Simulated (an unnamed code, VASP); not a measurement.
One calculation of GaAsC, two programs

```
Ga As C
1.0
     4.02370    0.00000    0.00000
    -2.01185    3.48463    0.00000
     0.00000    0.00000   17.58750
Ga As C
1 1 1
Cartesian
  0.0000 2.3231 4.5875
  2.0119 1.1615 4.0000
  5.3649 -0.7744 6.7175
```

Alike in both runs: task single point; functional PBE; dispersion D3(BJ); k mesh 9 × 9 × 1; occupations gaussian, width 0.05 eV; collinear spin.

|  | VASP | unnamed code |
| --- | --- | --- |
| version | VASP 6.6.1 | unnamed code |
| potentials or method | VASP PAW PBE potentials, release 64 (Ga_d, As, C) | scalar-relativistic, plane waves, PAW |
| plane-wave cutoff (eV) | 520 | 420 |
| valence electrons in the cell | 22 | 32 |

VASP gave:

* gap on the k mesh at the Fermi level (eV): 0.06
* least direct gap on the mesh (eV): 0.06
* rms of the force components (eV/Å): 0.606
* net moment per atom (μB): 0.66
* size of the moment on the site where the two differ most (μB): 0.96

**Question.** Which values does the unnamed code return?

**Answer.** gap on the k mesh at the Fermi level (eV): 0.06; least direct gap on the mesh (eV): 0.06; rms of the force components (eV/Å): 0.607; net moment per atom (μB): 0.66; size of the moment on the site where the two differ most (μB): 1.33.

Site moments also hang on the region over which each program counts them. Atom by atom the forces differ by 0.006 eV/Å (rms over components). VASP's potentials hold 22 valence electrons a cell and the unnamed code's 32, so a difference there can come from the potentials and not from the codes. The unnamed code's warnings: xc potential rough in thin density.

Cost of the runs:

|  | VASP | unnamed code |
| --- | --- | --- |
| wall time | not given | 22 s |
| run on | 1 core | 1 thread |
| processor | Intel Xeon 8259CL | Intel Xeon 6975P-C (Granite Rapids) |
| launch command | `mpirun -np 1 vasp_std > vasp.out` | `dft run input.yaml --threads 1 --pin off --max-ram 3072MiB --backend cpu --events-out ev --progress --plain --runs-dir out` |

Each time is that of a single run on a host shared with other jobs, which can slow it. A time includes anything else that the run computed. The unnamed code was a development build. These times show the scale of the cost.
